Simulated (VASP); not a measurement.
Wanted: the native input for a VASP 6.6.1 run.

* Task: relaxation of cell and atoms
* Functional: PBE
* Potentials or basis: VASP PAW PBE potentials, release 64 (Mg, Be, Te)
* Cutoff: 600 eV
* k mesh: 4 × 4 × 4
* Occupations: gaussian, width 0.1 eV
* Spin: no spin polarisation
* Dipole correction: no
* Further INCAR settings: ALGO = Normal; EDIFF = 1e-06; IBRION = 2; EDIFFG = -0.04; NSW = 90; ISIF = 3

The structure of MgBeTe3 lies in POSCAR:

```
MgBeTe3
1.0
    3.5858428100     -3.5798059300      0.0000000000
    3.5858428100      3.5798059300      0.0000000000
   -0.0143165700      0.0000000000      5.0649508700
Mg Be Te
1 1 3
Direct
    0.5014330100      0.5014330100      0.4850949900
    0.0023430000      0.0023430000      0.0014330000
    0.5054529900      0.0001140000      0.4821859900
    0.4937190100      0.4937190100      0.9849569800
    0.0001140000      0.5054529900      0.4821859900
```

The cell was generated, and may not be a known phase.

The input as run:

INCAR

```
SYSTEM = MgBeTe3
PREC = Accurate
ENCUT = 600
EDIFF = 1E-6
ISMEAR = 0
SIGMA = 0.1
LREAL = .False.
LASPH = .True.
NELM = 80
ALGO = Normal
ISIF = 3
LWAVE = .False.
LCHARG = .False.
GGA = PE
IBRION = 2
NSW = 90
EDIFFG = -0.04
```

KPOINTS

```
regular mesh
0
Gamma
  4 4 4
  0 0 0
```

Potentials or basis: VASP PAW PBE potentials, release 64 (Mg, Be, Te).

Run with:

```bash
$ cat potpaw_PBE.64/Mg/POTCAR potpaw_PBE.64/Be/POTCAR potpaw_PBE.64/Te/POTCAR > POTCAR
$ mpirun -np 1 vasp_std > vasp.out
```

It gave:

```json
{
  "Relaxed volume": "34.60 Å³/atom",
  "Relaxed cell": "a = 6.053 Å, b = 6.053 Å, c = 4.961 Å, α = 79.53°, β = 79.53°, γ = 97.93°",
  "Space group after relaxing (to 0.1 Å)": "Cm (No. 8)",
  "Energy gained by relaxing": "1133.1 meV/atom",
  "Ionic steps": "90",
  "Pressure after relaxing": "0.0 GPa",
  "Largest force after relaxing": "0.039 eV/Å",
  "Band gap on the k mesh": "0.36 eV (least direct gap 0.39 eV)"
}
```

Caveat: the volume moved by over 15 % at a fixed basis, so the end points are rough; spin-orbit coupling is left out, which moves the levels of the heavy elements.

Wall time 27 min on 1 thread of AMD EPYC 9R45 96-Core Processor (Zen 5), on a shared host, peak memory 0.26 GiB.
